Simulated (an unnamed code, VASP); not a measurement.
# BaTiO3: VASP beside the unnamed code

```
CELL_PARAMETERS angstrom
3.93419 0.00000 0.00000
0.00000 3.99410 0.00000
0.00000 0.00000 3.99410
ATOMIC_POSITIONS crystal
Ba 0.00000 0.00000 0.00000
Ti 0.50000 0.50000 0.50000
O 0.50000 0.50000 0.00000
O 0.50000 0.00000 0.50000
O 0.00000 0.50000 0.50000
```

Change from the starting cell: uniaxial_x strain -1.5%.

Alike in both runs: task single point; functional HSE06; k mesh 4 × 4 × 4; no spin polarisation.

```csv
,VASP,unnamed code
version,VASP 6.6.1,unnamed code
potentials or method,"VASP PAW PBE potentials, release 64 (Ba_sv, Ti_sv, O)","plane waves, PAW"
plane-wave cutoff (eV),520,420
occupations,"gaussian, width 0.01 eV",fixed
valence electrons in the cell,40,40
```

The unnamed code gave:

| Property | Result |
| --- | --- |
| gap on the k mesh at the Fermi level (eV) | 3.22 |
| pressure (GPa) | 0.5 |
| traceless stress, the component that is largest in VASP (GPa) | 2.11 |

**Question.** What did VASP give for the same quantities?

**Answer.** gap on the k mesh at the Fermi level (eV): 3.15; pressure (GPa): 2.3; traceless stress, the component that is largest in VASP (GPa): 2.17.

The unnamed code's warnings: stress exchange threshold loose, stress scf threshold loose.

Spin-orbit coupling is off throughout.

Run times:

|  | VASP | unnamed code |
| --- | --- | --- |
| wall time | not given | 175 s |
| run on | 4 cores (one MPI rank each) | 4 threads |
| processor | Intel Xeon Platinum 8375C (Ice Lake) | Intel Xeon at 2.5 GHz (Skylake/Cascade Lake) |
| launch command | `mpirun -np 4 vasp_std > vasp.out` | `dft run input.yaml --threads 4 --pin off --max-ram 4608MiB --backend cpu --events-out ev --progress --plain --runs-dir out` |

Each run was timed once on a shared host, so it is rough. A time includes anything else that the run computed. The unnamed code was a development build.
